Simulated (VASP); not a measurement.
# Sn4P (P4mm) in VASP: single point with PBE

Aim: the single point of Sn4P with PBE.

All numbers are computed with VASP 6.6.1; they aren't measurements. Logs are shortened: lines on timing, memory, paths and dates and some standing lists are left out, and cuts for length are marked.

**1. The cell of the first run**

The structure is tetragonal, space group P4mm (No. 99). The conventional cell has a = 7.082 Å, b = 7.082 Å, c = 2.951 Å, α = 90.00°, β = 90.00°, γ = 90.00°. Sn (site symmetry m) has 5 Sn at 2.87 to 2.98 Å and 2 P at 3.82 Å within 3.9 Å. P (site symmetry 4mm) has 2 P at 2.95 Å and 8 Sn at 3.82 Å within 3.9 Å.

The cell was generated, and may not be a known phase.

**2. Single point, PBE**

Contents of INCAR:

```
SYSTEM = Sn4P
ALGO     = Normal         ! electronic algorithm
EDIFF    = 1E-6           ! SCF threshold, eV
ENCUT    = 500            ! plane-wave cutoff, eV
GGA      = PE             ! functional
GGA_COMPAT= .FALSE.      
ISIF     = 2              ! what is computed and relaxed
ISMEAR   = 0              ! smearing method
LASPH    = .TRUE.         ! aspherical terms in the spheres
LCHARG   = .FALSE.        ! write CHGCAR
LREAL    = .FALSE.        ! projectors in reciprocal space
LWAVE    = .FALSE.        ! write WAVECAR
NBANDS   = 38             ! bands
NELM     = 120            ! most SCF steps
PREC     = Accurate       ! precision mode
SIGMA    = 0.2            ! smearing width, eV
```

Contents of KPOINTS:

```
k-points
0
G
  3 3 5
  0 0 0
```

Contents of POSCAR:

```
Sn4P
1.0
    7.0819424234      0.0000000000      0.0000000000
    0.0000000000      7.0819424234      0.0000000000
    0.0000000000      0.0000000000      2.9513520466
Sn P
4 1
Direct
    0.7028087917      0.0000000000      1.0376800653
    0.2971912083      0.0000000000      1.0376800653
    0.0000000000      0.7028087917      1.0376800653
    0.0000000000      0.2971912083      1.0376800653
    0.5000000000      0.5000000000      0.0521872488
```

Potentials or basis: VASP PAW PBE potentials, release 64 (Sn_d, P).

Launch:

```console
> cat potpaw_PBE.64/Sn_d/POTCAR potpaw_PBE.64/P/POTCAR > POTCAR
> mpirun -np 1 vasp_std > vasp.out
```

OUTCAR:

```text
SYSTEM = Sn4P
   EDIFF = 1E-6
   ENCUT = 500
   GGA = PE
   ISIF = 2
   ISMEAR = 0
   LASPH = .TRUE.
   LREAL = .FALSE.
   NELM = 120
   PREC = Accurate

 ion  position               nearest neighbor table
   1  0.703  0.000  0.038-   2 2.87   3 2.98   4 2.98
   2  0.297  0.000  0.038-   1 2.87   3 2.98   4 2.98
   3  0.000  0.703  0.038-   4 2.87   2 2.98   1 2.98
   4  0.000  0.297  0.038-   3 2.87   2 2.98   1 2.98
   5  0.500  0.500  0.052-

  LATTYP: Found a simple tetragonal cell.
 ALAT       =     7.0819424234
 C/A-ratio  =     0.4167432987

  Lattice vectors:

 A1 = (   7.0819424234,   0.0000000000,   0.0000000000)
 A2 = (   0.0000000000,   7.0819424234,   0.0000000000)
 A3 = (   0.0000000000,   0.0000000000,   2.9513520466)

Analysis of symmetry for initial positions (statically):
=====================================================================
 Subroutine PRICEL returns:
 Original cell was already a primitive cell.

 Routine SETGRP: Setting up the symmetry group for a
 simple tetragonal supercell.

 Subroutine GETGRP returns: Found  8 space group operations
 (whereof  8 operations were pure point group operations)
 out of a pool of 16 trial point group operations.

The static configuration has the point symmetry C_4v.

Analysis of symmetry for dynamics (positions and initial velocities):
=====================================================================
 Subroutine PRICEL returns:
 Original cell was already a primitive cell.

 Routine SETGRP: Setting up the symmetry group for a
 simple tetragonal supercell.

 Subroutine GETGRP returns: Found  8 space group operations
 (whereof  8 operations were pure point group operations)
 out of a pool of 16 trial point group operations.

The dynamic configuration has the point symmetry C_4v.

 Subroutine INISYM returns: Found  8 space group operations
 (whereof  8 operations are pure point group operations),
 and found     1 'primitive' translations

----------------------------------------------------------------------------------------

                                     Primitive cell

  volume of cell :     148.0218

  direct lattice vectors                    reciprocal lattice vectors
[... 75 lines left out ...]
   ENCUT  =  500.0 eV  36.75 Ry    6.06 a.u.  12.91 12.91  5.38*2*pi/ulx,y,z
   NELM   =    120;   NELMIN=  2; NELMDL= -5     # of ELM steps
   EDIFF  = 0.1E-05   stopping-criterion for ELM
   LREAL  =      F    real-space projection
   EDIFFG = 0.1E-04   stopping-criterion for IOM
   NSW    =      0    number of steps for IOM
   IBRION =     -1    ionic relax: 0-MD 1-quasi-New 2-CG
   NFREE  =      0    steps in history (QN), initial steepest desc. (CG)
   ISIF   =      2    stress and relaxation
   ISYM   =      2    0-nonsym 1-usesym 2-fastsym
   POTIM  = 0.5000    time-step for ionic-motion
   TEBEG  =    0.0;   TEEND  =   0.0 temperature during run
   PSTRESS=    0.0 pullay stress
   NELECT =      61.0000    total number of electrons
   NUPDOWN=      -1.0000    fix difference up-down
   EMIN   =  10.00;   EMAX   =-10.00  energy-range for DOS
   EFERMI =   0.00;   METHOD = LEGACY
   ISMEAR =     0;   SIGMA  =   0.20  broadening in eV -4-tet -1-fermi 0-gaus
   EFERMI_NEDOS =   21; number of points for ismear=-14 and -15
   IALGO  =     38    algorithm
   IMIX   =      4    mixing-type and parameters
     AMIX     =   0.40;   BMIX     =  1.00
     AMIX_MAG =   1.60;   BMIX_MAG =  1.00
  volume/ion in A,a.u.               =      29.60       199.78
  Fermi-wavevector in a.u.,A,eV,Ry     =   1.218268  2.302193 20.193453  1.484177
  Thomas-Fermi vector in A             =   2.353560
   LORBIT       =      0    0 simple, 1 ext, 2 COOP (PROOUT), +10 PAW based schemes
   GGA     = PE    functional components
   LHFCALC =     F    Hartree Fock is set to
   AEXX    =    0.0000 exact exchange contribution
   IVDW    =     0    specifies the selected vdW correction
   LEPSILON=     F    determine dielectric tensor
   LRPA    =     F    only Hartree local field effects (RPA)
 non-spin polarized calculation
 Gauss-broadening in eV      SIGMA  =   0.20
  energy-cutoff  :      500.00
  volume of cell :      148.02
 maximum number of plane-waves:      3780
 NGX is ok and might be reduce to    54

 number of electron      60.9999981 magnetization

 Free energy of the ion-electron system (eV)
  ---------------------------------------------------
  ext. energy  EPLUGINS =         0.00000000
  ---------------------------------------------------
  free energy    TOTEN  =       -18.48655194 eV

  energy without entropy =      -18.41680358  energy(sigma->0) =      -18.45167776

 E-fermi :   5.7266     XC(G=0):  -9.4988

 val. band max:        5.6651922626   @ k =   0.3333   0.0000   0.4000
 cond. band min:       5.7462829752   @ k =   0.3333   0.3333   0.4000
 fundamental gap:      0.0810907127
 Fermi energy:         5.7266023693

 k-point     1 :       0.0000    0.0000    0.0000
  band No.  band energies     occupation
      1     -15.8384      2.00000
      2     -15.7370      2.00000
      3     -15.7370      2.00000
      4     -15.7278      2.00000
      5     -15.6784      2.00000
      6     -15.6261      2.00000
[... 358 lines left out ...]
     37       9.5875      0.00000
     38      10.3877      0.00000

------------------------ aborting loop because EDIFF is reached ----------------------------------------

  FORCE on cell =-STRESS in cart. coord.  units (eV):
  Direction    XX          YY          ZZ          XY          YZ          ZX
  --------------------------------------------------------------------------------------
  -------------------------------------------------------------------------------------
  Total       -0.1694966     -0.1694966     -0.0837395      0.0000000      0.0000000      0.0000000
  in kB       -1.8346185     -1.8346185     -0.9063903      0.0000000      0.0000000      0.0000000
  external PRESSURE =      -1.5252091 kB  Pullay stress =       0.0000000 kB

 VOLUME and BASIS-vectors are now :
 -----------------------------------------------------------------------------
  energy-cutoff  :      500.00
  volume of cell :      148.02
      direct lattice vectors                 reciprocal lattice vectors
     7.081942423  0.000000000  0.000000000     0.141204198  0.000000000  0.000000000
     0.000000000  7.081942423  0.000000000     0.000000000  0.141204198  0.000000000
     0.000000000  0.000000000  2.951352047     0.000000000  0.000000000  0.338827759

 POSITION                                       TOTAL-FORCE (eV/Angst)
 -----------------------------------------------------------------------------------
      4.97725      0.00000      0.11121         0.002565      0.000000      0.005822
      2.10469      0.00000      0.11121        -0.002565     -0.000000      0.005822
      0.00000      4.97725      0.11121        -0.000000      0.002565      0.005822
      0.00000      2.10469      0.11121         0.000000     -0.002565      0.005822
      3.54097      3.54097      0.15402         0.000000      0.000000     -0.023289
 -----------------------------------------------------------------------------------
    total drift:                                0.000000     -0.000000      0.000238

  FREE ENERGIE OF THE ION-ELECTRON SYSTEM (eV)
  ---------------------------------------------------
  free  energy   TOTEN  =       -18.4865519351 eV

  energy  without entropy=      -18.4168035765  energy(sigma->0) =      -18.45167776
```

OSZICAR:

```text
N       E                     dE             d eps       ncg     rms          rms(c)
DAV:   1     0.619499823373E+03    0.61950E+03   -0.29577E+04   714   0.223E+03
DAV:   2     0.686749148174E+02   -0.55082E+03   -0.53821E+03   684   0.597E+02
DAV:   3    -0.142392598759E+02   -0.82914E+02   -0.80970E+02   790   0.198E+02
DAV:   4    -0.184125985024E+02   -0.41733E+01   -0.41455E+01   788   0.489E+01
DAV:   5    -0.185438291043E+02   -0.13123E+00   -0.13118E+00   912   0.884E+00    0.382E+00
DAV:   6    -0.184985434568E+02    0.45286E-01   -0.84375E-02   908   0.279E+00    0.217E+00
DAV:   7    -0.184877222614E+02    0.10821E-01   -0.85337E-02   844   0.270E+00    0.459E-01
DAV:   8    -0.184863241127E+02    0.13981E-02   -0.18940E-02   774   0.959E-01    0.166E-01
DAV:   9    -0.184865018887E+02   -0.17778E-03   -0.50090E-03   806   0.651E-01    0.725E-02
DAV:  10    -0.184865381148E+02   -0.36226E-04   -0.47853E-04   882   0.208E-01    0.352E-02
DAV:  11    -0.184865516344E+02   -0.13520E-04   -0.58611E-05   914   0.658E-02    0.527E-03
DAV:  12    -0.184865519351E+02   -0.30069E-06   -0.43806E-06   680   0.182E-02
   1 F= -.18486552E+02 E0= -.18451678E+02  d E =-.697484E-01
```

stdout:

```text
POSCAR found type information on POSCAR SnP
 POSCAR found :  2 types and       5 ions
 scaLAPACK will be used
 LDA part: xc-table for (Slater+PW92), standard interpolation
 POSCAR, INCAR and KPOINTS ok, starting setup
 FFT: planning ... GRIDC
 FFT: planning ... GRID_SOFT
 FFT: planning ... GRID
 WAVECAR not read
 entering main loop
```

Wall time 71 s (1 thread of Intel Xeon (Emerald Rapids), shared host); peak memory 0.25 GiB.

What came out:

- Free energy: -18.4866 eV
- Pressure: -0.2 GPa
- Largest force: 0.023 eV/Å
- Band gap on the k mesh: zero (an odd number of electrons rules out a gap without spin polarisation)

Forces in eV/Å, atoms in the order of the input:
```
Sn   0.003  0.000  0.006
Sn  -0.003  0.000  0.006
Sn   0.000  0.003  0.006
Sn   0.000 -0.003  0.006
P    0.000  0.000 -0.023
```

Stress tensor (GPa, compression positive):
```
-0.18  0.00  0.00
 0.00 -0.18  0.00
 0.00  0.00 -0.09
```

Levels at points of the mesh, in eV from the Fermi level:
```tsv
k point	band 28	band 29	band 30	band 31	band 32	band 33
(0.00, 0.00, 0.00)	-2.34	-2.18	1.03	1.03	2.39	3.79
```

Caveat: the k points lie up to 0.43 Å⁻¹ apart, too coarse for converged energies and pressures of a metal; spin-orbit coupling is left out, which moves the levels of the heavy elements.

The gap in the log of VASP goes by the Fermi energy; the results here count the filled bands.